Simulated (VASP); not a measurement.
Set up this calculation in VASP 6.6.1, as the native input.

```
Task                   : single point
Functional             : PBE
Potentials or basis    : VASP PAW PBE potentials, release 64 (Hf_pv, O)
Cutoff                 : 600 eV
k mesh                 : 1 × 1 × 1
Occupations            : gaussian, width 0.01 eV
Spin                   : no spin polarisation
Dipole correction      : no
Further INCAR settings : ALGO = Normal; EDIFF = 1e-06; NBANDS = 106
```

The structure of HfO2 lies in POSCAR:

```
HfO2
1.0
   -0.8928957568      5.2118650193      5.2772089072
    4.2682157090      0.0000000000      5.2721038510
    5.1611114658      5.2118650193     -0.0051050562
Hf O
8 16
Direct
    0.4448665409      0.2634919679      0.0122428736
    0.9448665409      0.7634919679      0.5122428736
    0.0122428736      0.7793986176      0.9448665409
    0.5122428736      0.2793986176      0.4448665409
    0.0551334591      0.2365080321      0.4877571264
    0.5551334591      0.7365080321      0.9877571264
    0.4877571264      0.7206013824      0.5551334591
    0.9877571264      0.2206013824      0.0551334591
    0.1351307484      0.8415048693      0.6076617012
    0.6351307484      0.3415048693      0.1076617012
    0.1076617012      0.4157026812      0.1351307484
    0.6076617012      0.9157026812      0.6351307484
    0.3648692516      0.6584951307      0.8923382988
    0.8648692516      0.1584951307      0.3923382988
    0.3923382988      0.0842973188      0.3648692516
    0.8923382988      0.5842973188      0.8648692516
    0.3049716873      0.0434868548      0.0236395039
    0.8049716873      0.5434868548      0.5236395039
    0.0236395039      0.1279019540      0.8049716873
    0.5236395039      0.6279019540      0.3049716873
    0.1950283127      0.4565131452      0.4763604961
    0.6950283127      0.9565131452      0.9763604961
    0.4763604961      0.3720980460      0.6950283127
    0.9763604961      0.8720980460      0.1950283127
```

These files were run (other wordings do the same):

INCAR

```
PREC = Accurate
ENCUT = 600
EDIFF = 1E-6
ISMEAR = 0
SIGMA = 0.01
LREAL = F
LASPH = T
NELM = 120
ALGO = Normal
ISIF = 2
LWAVE = F
LCHARG = F
GGA = PE
NBANDS = 106
GGA_COMPAT = F
```

KPOINTS

```
Automatic mesh
0
Gamma
  1 1 1
```

Potentials or basis: VASP PAW PBE potentials, release 64 (Hf_pv, O).

Command:

```bash
$ cat potpaw_PBE.64/Hf_pv/POTCAR potpaw_PBE.64/O/POTCAR > POTCAR
$ mpirun -np 1 vasp_gam > vasp.out
```

It gave:

- Pressure: -2.3 GPa
- Largest force: 0.496 eV/Å

Caveat: the k points lie up to 1.11 Å⁻¹ apart, too coarse for converged energies, forces and pressures.

Run time: 89 s on 1 thread of Intel Xeon 8481C (shared host), peak memory 0.43 GiB.
